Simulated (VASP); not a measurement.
# HfC (zincblende type) (F-43m) in VASP: single point with PBE

Aim: the single point of HfC (zincblende type) with PBE.

All numbers are computed with VASP 6.6.1; they aren't measurements. Logs are shortened: lines on timing, memory, paths and dates and some standing lists are left out, and cuts for length are marked.

## (1) The cell of the first run

Symmetry: F-43m, No. 216, cubic system. Conventional cell: a = 4.263 Å, b = 4.263 Å, c = 4.263 Å, α = 90.00°, β = 90.00°, γ = 90.00°. Within 2.4 Å of Hf (site symmetry -43m) lie 4 C at 1.85 Å. C (site symmetry -43m) has 4 Hf at 1.85 Å within 2.4 Å.

## (2) Single point, PBE

Input file INCAR:

```
  PREC = Accurate
  ENCUT = 600
  EDIFF = 1E-6
  ISMEAR = -1
  SIGMA = 0.08
  LREAL = False
  LASPH = True
  NELM = 120
  ALGO = Normal
  ISIF = 2
  LWAVE = False
  LCHARG = False
  GGA = PE
  NBANDS = 14
  GGA_COMPAT = False
```

Input file KPOINTS:

```
Automatic mesh
0
Gamma
  15 15 15
```

Input file POSCAR:

```
HfC
1.0
    0.0000000000      2.1314503287      2.1314503287
    2.1314503287      0.0000000000      2.1314503287
    2.1314503287      2.1314503287      0.0000000000
Hf C
1 1
Direct
    0.0000000000      0.0000000000      0.0000000000
    0.2500000000      0.2500000000      0.2500000000
```

Potentials or basis: VASP PAW PBE potentials, release 64 (Hf_pv, C).

Command:

```bash
$ cat potpaw_PBE.64/Hf_pv/POTCAR potpaw_PBE.64/C/POTCAR > POTCAR
$ mpirun -np 1 vasp_std > vasp.out
```

OUTCAR:

```text
PREC = Accurate
   ENCUT = 600
   EDIFF = 1E-6
   ISMEAR = -1
   LREAL = False
   LASPH = True
   NELM = 120
   ISIF = 2
   GGA = PE

 ion  position               nearest neighbor table
   1  0.000  0.000  0.000-   2 1.85   2 1.85   2 1.85   2 1.85
   2  0.250  0.250  0.250-   1 1.85   1 1.85   1 1.85   1 1.85

  LATTYP: Found a face centered cubic cell.
 ALAT       =     4.2629006574

  Lattice vectors:

 A1 = (   0.0000000000,   2.1314503287,   2.1314503287)
 A2 = (   2.1314503287,   0.0000000000,   2.1314503287)
 A3 = (   2.1314503287,   2.1314503287,   0.0000000000)

Analysis of symmetry for initial positions (statically):
=====================================================================
 Subroutine PRICEL returns:
 Original cell was already a primitive cell.

 Routine SETGRP: Setting up the symmetry group for a
 face centered cubic supercell.

 Subroutine GETGRP returns: Found 24 space group operations
 (whereof 24 operations were pure point group operations)
 out of a pool of 48 trial point group operations.

The static configuration has the point symmetry T_d .

Analysis of symmetry for dynamics (positions and initial velocities):
=====================================================================
 Subroutine PRICEL returns:
 Original cell was already a primitive cell.

 Routine SETGRP: Setting up the symmetry group for a
 face centered cubic supercell.

 Subroutine GETGRP returns: Found 24 space group operations
 (whereof 24 operations were pure point group operations)
 out of a pool of 48 trial point group operations.

The dynamic configuration has the point symmetry T_d .

 Subroutine INISYM returns: Found 24 space group operations
 (whereof 24 operations are pure point group operations),
 and found     1 'primitive' translations

----------------------------------------------------------------------------------------

                                     Primitive cell

  volume of cell :      19.3667

  direct lattice vectors                    reciprocal lattice vectors
     0.000000000  2.131450329  2.131450329    -0.234582056  0.234582056  0.234582056
     2.131450329  0.000000000  2.131450329     0.234582056 -0.234582056  0.234582056
     2.131450329  2.131450329  0.000000000     0.234582056  0.234582056 -0.234582056

  length of vectors
     3.014325962  3.014325962  3.014325962     0.406308039  0.406308039  0.406308039

  position of ions in fractional coordinates (direct lattice)
     0.000000000  0.000000000  0.000000000
     0.250000000  0.250000000  0.250000000

  ion indices of the primitive-cell ions
   primitive index   ion index
                 1           1
                 2           2

----------------------------------------------------------------------------------------

 KPOINTS: Automatic mesh

Automatic generation of k-mesh.
 Grid dimensions read from file:
 generate k-points for:   15   15   15

 Generating k-lattice:

  Cartesian coordinates                     Fractional coordinates (reciprocal lattice)
    -0.015638804  0.015638804  0.015638804     0.066666667  0.000000000  0.000000000
     0.015638804 -0.015638804  0.015638804     0.000000000  0.066666667  0.000000000
     0.015638804  0.015638804 -0.015638804     0.000000000  0.000000000  0.066666667

  Length of vectors
     0.027087203  0.027087203  0.027087203

  Shift w.r.t. Gamma in fractional coordinates (k-lattice)
     0.000000000  0.000000000  0.000000000

 Subroutine IBZKPT returns following result:
 ===========================================

 Found    120 irreducible k-points:

 Following reciprocal coordinates:
            Coordinates               Weight
  0.000000  0.000000  0.000000      1.000000
  0.066667  0.000000  0.000000      8.000000
  0.133333  0.000000  0.000000      8.000000
  0.200000  0.000000  0.000000      8.000000
  0.266667  0.000000  0.000000      8.000000
  0.333333  0.000000  0.000000      8.000000
[... 16 lines left out ...]
  0.133333  0.133333  0.000000      6.000000
  0.200000  0.133333  0.000000     24.000000
 [... further k-points ...]
   k-points           NKPTS =    120   k-points in BZ     NKDIM =    120   number of bands    NBANDS=     14
   number of dos      NEDOS =    301   number of ions     NIONS =      2
   total plane-waves  NPLWV =  13824
   dimension x,y,z NGX =    24 NGY =   24 NGZ =   24
   dimension x,y,z NGXF=    48 NGYF=   48 NGZF=   48
   ions per type =               1   1
   NGX,Y,Z   is equivalent  to a cutoff of  13.24, 13.24, 13.24 a.u.
   NGXF,Y,Z  is equivalent  to a cutoff of  26.47, 26.47, 26.47 a.u.
 SYSTEM =  unknown system
   PREC   = accura    normal or accurate (medium, high low for compatibility)
   ISTART =      0    job   : 0-new  1-cont  2-samecut
   ICHARG =      2    charge: 1-file 2-atom 10-const
   ISPIN  =      1    spin polarized calculation?
   LNONCOLLINEAR =      F non collinear calculations
   LSORBIT =      F    spin-orbit coupling
   LASPH  =      T    aspherical Exc in radial PAW
   ENCUT  =  600.0 eV  44.10 Ry    6.64 a.u.   6.02  6.02  6.02*2*pi/ulx,y,z
   NELM   =    120;   NELMIN=  2; NELMDL= -5     # of ELM steps
   EDIFF  = 0.1E-05   stopping-criterion for ELM
   LREAL  =      F    real-space projection
   EDIFFG = 0.1E-04   stopping-criterion for IOM
   NSW    =      0    number of steps for IOM
   IBRION =     -1    ionic relax: 0-MD 1-quasi-New 2-CG
   NFREE  =      0    steps in history (QN), initial steepest desc. (CG)
   ISIF   =      2    stress and relaxation
   ISYM   =      2    0-nonsym 1-usesym 2-fastsym
   POTIM  = 0.5000    time-step for ionic-motion
   TEBEG  =    0.0;   TEEND  =   0.0 temperature during run
   PSTRESS=    0.0 pullay stress
   NELECT =      14.0000    total number of electrons
   NUPDOWN=      -1.0000    fix difference up-down
   EMIN   =  10.00;   EMAX   =-10.00  energy-range for DOS
   EFERMI =   0.00;   METHOD = LEGACY
   ISMEAR =    -1;   SIGMA  =   0.08  broadening in eV -4-tet -1-fermi 0-gaus
   EFERMI_NEDOS =   21; number of points for ismear=-14 and -15
   IALGO  =     38    algorithm
   IMIX   =      4    mixing-type and parameters
     AMIX     =   0.40;   BMIX     =  1.00
     AMIX_MAG =   1.60;   BMIX_MAG =  1.00
  volume/ion in A,a.u.               =       9.68        65.35
  Fermi-wavevector in a.u.,A,eV,Ry     =   1.469261  2.776501 29.371277  2.158728
  Thomas-Fermi vector in A             =   2.584660
   LORBIT       =      0    0 simple, 1 ext, 2 COOP (PROOUT), +10 PAW based schemes
   GGA     = PE    functional components
   LHFCALC =     F    Hartree Fock is set to
   AEXX    =    0.0000 exact exchange contribution
   IVDW    =     0    specifies the selected vdW correction
   LEPSILON=     F    determine dielectric tensor
   LRPA    =     F    only Hartree local field effects (RPA)
 non-spin polarized calculation
  energy-cutoff  :      600.00
  volume of cell :       19.37
 maximum number of plane-waves:       657
   NGX = 13   NGY = 13   NGZ = 13

 number of electron      13.9999999 magnetization

 Free energy of the ion-electron system (eV)
  ---------------------------------------------------
  ext. energy  EPLUGINS =         0.00000000
  ---------------------------------------------------
  free energy    TOTEN  =       -14.52520840 eV

  energy without entropy =      -14.52094178  energy(sigma->0) =      -14.52307509

 E-fermi :   8.1655     XC(G=0): -13.3212

 val. band max:        8.1584524470   @ k =  -0.4667   0.4667   0.0000
 cond. band min:       8.2395677230   @ k =  -0.4667   0.4667   0.0000
 fundamental gap:      0.0811152759
 Fermi energy:         8.1655260238

 k-point     1 :       0.0000    0.0000    0.0000
  band No.  band energies     occupation
      1     -20.2633      2.00000
      2     -20.2633      2.00000
      3     -20.2633      2.00000
      4      -4.9838      2.00000
      5       3.3050      2.00000
      6       3.3050      2.00000
      7       3.3050      2.00000
      8      12.5904      0.00000
      9      12.5904      0.00000
     10      13.2433      0.00000
     11      19.9754      0.00000
     12      19.9754      0.00000
     13      19.9754      0.00000
     14      23.6755      0.00000

 k-point     2 :       0.0667    0.0000    0.0000
  band No.  band energies     occupation
      1     -20.3633      2.00000
      2     -20.2757      2.00000
      3     -20.2757      2.00000
      4      -4.8097      2.00000
      5       3.2316      2.00000
      6       3.3800      2.00000
      7       3.3800      2.00000
      8      12.4283      0.00000
      9      12.4283      0.00000
     10      13.4910      0.00000
     11      19.7379      0.00000
     12      20.3571      0.00000
     13      20.3571      0.00000
     14      23.6754      0.00000

 k-point     3 :       0.1333    0.0000    0.0000
  band No.  band energies     occupation
      1     -20.6363      2.00000
      2     -20.3106      2.00000
      3     -20.3106      2.00000
      4      -4.3372      2.00000
      5       3.0822      2.00000
      6       3.5829      2.00000
      7       3.5829      2.00000
      8      12.0921      0.00000
      9      12.0921      0.00000
     10      14.1025      0.00000
     11      19.2903      0.00000
     12      21.2990      0.00000
     13      21.2990      0.00000
     14      23.6729      0.00000
[... 324 lines left out ...]
 k-point    23 :       0.1333    0.1333    0.0000
  band No.  band energies     occupation
      1     -20.6326      2.00000
      2     -20.3893      2.00000
      3     -20.3893      2.00000
      4      -4.1078      2.00000
      5       2.6306      2.00000
      6       3.8927      2.00000
      7       3.8927      2.00000
      8      10.7702      0.00000
      9      13.0187      0.00000
     10      14.5522      0.00000
     11      20.6689      0.00000
     12      20.6689      0.00000
     13      21.0235      0.00000
     14      23.6728      0.00000

 k-point    24 :       0.2000    0.1333    0.0000
  band No.  band energies     occupation
      1     -20.8810      2.00000
      2     -20.4526      2.00000
      3     -20.4370      2.00000
      4      -3.6056      2.00000
      5       2.4036      2.00000
      6       4.1879      2.00000
      7       4.2138      2.00000
      8      10.1922      0.00000
      9      13.1416      0.00000
     10      15.1886      0.00000
     11      20.3526      0.00000
     12      21.1706      0.00000
     13      22.1440      0.00000
     14      23.6672      0.00000

 [... further k-points ...]

------------------------ aborting loop because EDIFF is reached ----------------------------------------

  FORCE on cell =-STRESS in cart. coord.  units (eV):
  Direction    XX          YY          ZZ          XY          YZ          ZX
  --------------------------------------------------------------------------------------
  -------------------------------------------------------------------------------------
  Total       23.5163048     23.5163048     23.5163048      0.0000000      0.0000000      0.0000000
  in kB     1945.4676754   1945.4676754   1945.4676754      0.0000000      0.0000000      0.0000000
  external PRESSURE =    1945.4676754 kB  Pullay stress =       0.0000000 kB

 VOLUME and BASIS-vectors are now :
 -----------------------------------------------------------------------------
  energy-cutoff  :      600.00
  volume of cell :       19.37
      direct lattice vectors                 reciprocal lattice vectors
     0.000000000  2.131450329  2.131450329    -0.234582056  0.234582056  0.234582056
     2.131450329  0.000000000  2.131450329     0.234582056 -0.234582056  0.234582056
     2.131450329  2.131450329  0.000000000     0.234582056  0.234582056 -0.234582056

 POSITION                                       TOTAL-FORCE (eV/Angst)
 -----------------------------------------------------------------------------------
      0.00000      0.00000      0.00000         0.000000      0.000000      0.000000
      1.06573      1.06573      1.06573        -0.000000     -0.000000     -0.000000
 -----------------------------------------------------------------------------------
    total drift:                               -0.000001     -0.000001     -0.000000

  FREE ENERGIE OF THE ION-ELECTRON SYSTEM (eV)
  ---------------------------------------------------
  free  energy   TOTEN  =       -14.5252083960 eV

  energy  without entropy=      -14.5209417806  energy(sigma->0) =      -14.52307509
```

Wall time 32 s (1 thread of Intel Xeon 8481C, shared host); peak memory 0.17 GiB.

What came out:

```yaml
Free_energy: -14.5252 eV
Pressure: 194.5 GPa
Band_gap_on_the_k_mesh: zero (bands 7 and 8 overlap by 0.22 eV)
```

Caveat: the cell stands under pressure; spin-orbit coupling is left out, which moves the levels of the heavy elements.

The gap in the log of VASP goes by the Fermi energy; the results here count the filled bands.